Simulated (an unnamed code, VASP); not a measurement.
## One calculation of Ga2GeSe2, two programs

The input INCAR:

```
ALGO = Normal
EDIFF = 1E-6
ENCUT = 520
GGA = PE
ISIF = 2
ISMEAR = 0
LASPH = True
LCHARG = True
LELF = True
LREAL = False
LVHAR = True
LWAVE = False
NBANDS = 63
NELM = 80
PREC = Accurate
SIGMA = 0.2
```

The input KPOINTS:

```
k-points
0
Gamma
  6 6 1
```

Contents of POSCAR:

```
Ga2GeSe2
1.0
    3.8953536659      0.0000000000      0.0000000000
   -1.9476768330      3.3734752314      0.0000000000
    0.0000000000      0.0000000000     20.9775191038
Ga Ge Se
4 2 4
Direct
    0.6666666667      0.3333333333      0.6386511238
    0.3333333333      0.6666666667      0.3613488762
    0.0000000000      0.0000000000      0.0587111338
    1.0000000000      0.0000000000      0.9412888662
    0.3333333333      0.6666666667      0.4787094060
    0.6666666667      0.3333333333      0.5212905940
    1.0000000000      0.0000000000      0.3075862851
    0.0000000000      0.0000000000      0.6924137149
    0.6666666667      0.3333333333      0.8873188996
    0.3333333333      0.6666666667      0.1126811004
```

Input for the unnamed code:

```yaml
crystal:
  lattice:
    - [3.8953536659, 0.0, 0.0]
    - [-1.947676833, 3.3734752314, 0.0]
    - [0.0, 0.0, 20.9775191038]
  atoms:
    - { symbol: Ga, position: [0.6666666667, 0.3333333333, 0.6386511238] }
    - { symbol: Ga, position: [0.3333333333, 0.6666666667, 0.3613488762] }
    - { symbol: Ga, position: [0.0, 0.0, 0.0587111338] }
    - { symbol: Ga, position: [1.0, 0.0, 0.9412888662] }
    - { symbol: Ge, position: [0.3333333333, 0.6666666667, 0.478709406] }
    - { symbol: Ge, position: [0.6666666667, 0.3333333333, 0.521290594] }
    - { symbol: Se, position: [1.0, 0.0, 0.3075862851] }
    - { symbol: Se, position: [0.0, 0.0, 0.6924137149] }
    - { symbol: Se, position: [0.6666666667, 0.3333333333, 0.8873188996] }
    - { symbol: Se, position: [0.3333333333, 0.6666666667, 0.1126811004] }
basis:
  ecutwfc: 420
kpoints:
  mp_grid: { grid: [6, 6, 1] }
hamiltonian:
  xc: pbe
scf:
  occupations: { method: gaussian, width: 0.2 }
  lower_state_search: "off"
output:
  forces: true
  stress: true
  eigenvalues: true
```

Alike in both runs: task single point; functional PBE; k mesh 6 × 6 × 1; occupations gaussian, width 0.2 eV; no spin polarisation.

```csv
,VASP,unnamed code
version,VASP 6.6.1,unnamed code
potentials or method,"VASP PAW PBE potentials, release 64 (Ga_d, Ge_d, Se)","scalar-relativistic, plane waves, PAW"
plane-wave cutoff (eV),520,420
valence electrons in the cell,104,144
```

|  | VASP | unnamed code | unnamed code less VASP |
| --- | --- | --- | --- |
| gap on the k mesh at the Fermi level (eV) | 0.33 | 0.34 | +0.011 |
| least direct gap on the mesh (eV) | 0.33 | 0.34 | +0.011 |
| pressure (GPa) | 0.1 | 0.0 | -0.10 |
| traceless stress, the component that is largest in VASP (GPa) | -0.05 | -0.04 | +0.010 |
| rms of the force components (eV/Å) | 0.007 | 0.007 | -0.0001 |

Atom by atom the forces differ by 0.010 eV/Å (rms over components). VASP's potentials hold 104 valence electrons a cell and the unnamed code's 144, so a difference there can come from the potentials and not from the codes.

Time and hardware:

|  | unnamed code | VASP |
| --- | --- | --- |
| wall time | 23 s | not given |
| run on | 1 thread | 1 core |
| processor | AMD EPYC (Zen 3) | Intel Xeon 6975P-C (Granite Rapids) |
| launch command | `dft run input.yaml --threads 1 --pin off --max-ram 2560MiB --backend cpu --events-out ev --progress --plain --runs-dir out` | `mpirun -np 1 vasp_std > vasp.out` |

Each run was timed once on a host shared with other jobs, which can slow it. A run may also have computed things that aren't shown. The unnamed code was a development build. These times show the scale of the cost.
